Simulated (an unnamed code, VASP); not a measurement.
# Zn2CdSe3: VASP beside the unnamed code

```
Zn Cd Se
1.0
     4.14776    0.00000    0.00000
    -2.07388    3.59207    0.00000
     0.00000    0.00000   20.58424
Zn Cd Se
4 2 6
Direct
  0.00000 0.00000 0.15538
  0.00000 0.00000 0.83720
  0.66667 0.33333 0.67795
  0.66667 0.33333 0.99649
  0.00000 0.00000 0.50983
  0.66667 0.33333 0.32801
  0.00000 0.00000 0.27581
  0.00000 0.00000 0.63956
  0.00000 0.00000 0.95807
  0.66667 0.33333 0.11736
  0.66667 0.33333 0.45721
  0.66667 0.33333 0.79884
```

Alike in both runs: functional PBE; k mesh 6 × 6 × 2; no spin polarisation.

The unnamed code relaxed the structure, and its values are those at the end. VASP's run is a single point on that final structure, the one shown.

|  | VASP | unnamed code |
| --- | --- | --- |
| version | VASP 6.6.1 | unnamed code |
| potentials or method | VASP PAW PBE potentials, release 64 (Zn, Cd, Se) | scalar-relativistic, plane waves, PAW |
| plane-wave cutoff (eV) | 520 | 420 |
| occupations | gaussian, width 0.01 eV | fixed |
| valence electrons in the cell | 108 | 184 |

VASP gave:

| Item | Value |
| --- | --- |
| gap on the k mesh at the Fermi level (eV) | 0.67 |
| least direct gap on the mesh (eV) | 0.67 |
| pressure (GPa) | 0.2 |
| rms of the force components (eV/Å) | 0.004 |

Problem. Estimate the unnamed code's values.

Solution. gap on the k mesh at the Fermi level (eV): 0.67; least direct gap on the mesh (eV): 0.67; pressure (GPa): 0.0; rms of the force components (eV/Å): 0.000.

VASP's potentials hold 108 valence electrons a cell and the unnamed code's 184, so a difference there can come from the potentials and not from the codes.

Run times:

|  | VASP | unnamed code |
| --- | --- | --- |
| wall time | not given | 63 s |
| run on | 1 core | 4 threads |
| processor | Intel Xeon Platinum 8375C (Ice Lake) | Arm Neoverse V2 |
| launch command | `mpirun -np 1 vasp_std > vasp.out` | `dft run input.yaml --threads 4 --pin off --max-ram 8192MiB --backend cpu --events-out ev --progress --plain --runs-dir out` |

Each run was timed once on a shared host, so it is rough. The unnamed code's time covers its whole relaxation, of 4 steps. The unnamed code was a development build. These times show the scale of the cost.
